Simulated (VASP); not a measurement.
System: HfO2, a slab with vacuum.

```
CELL_PARAMETERS angstrom
3.09604 0.00000 0.00000
-1.54802 2.68125 0.00000
0.00000 0.00000 29.68409
ATOMIC_POSITIONS crystal
Hf 0.33333 0.66667 0.30319
O 0.66667 0.33333 0.34203
O 0.66667 0.33333 0.26435
```

Base run:

```yaml
Program: VASP 6.6.1
Functional: r2SCAN
Potentials_or_basis: VASP PAW PBE potentials, release 64 (Hf_pv, O)
Cutoff: 520 eV
k_mesh: 12 × 12 × 1
Occupations: gaussian, width 0.01 eV
Spin: no spin polarisation
```

Its results: band gap on the k mesh 2.46 eV (least direct gap 2.57 eV); largest force 0.173 eV/Å.

The run is repeated on the same cell with these changes: functional from r2SCAN to PBE; further incar settings from ALGO = Normal; EDIFF = 1e-06; NBANDS = 18 to ALGO = Normal; EDIFF = 1e-07; NBANDS = 18. What comes out?

Band gap on the k mesh 2.02 eV (least direct gap 2.12 eV); largest force 0.286 eV/Å.

Caveats: spin-orbit coupling is left out, which moves the levels of the heavy elements; the PAW data sets were made with another functional, which shifts forces and pressure a little (at least some runs).

A k mesh can miss the band edges.

Wall-clock times with 3 atoms in the input: PBE single point, 4.4 min; r2SCAN single point, 19 min. They ran on one MPI rank of Intel Xeon 8259CL. Launch command: `mpirun -np 1 vasp_std > vasp.out`. This isn't a like-for-like benchmark. The hosts were shared with other jobs.
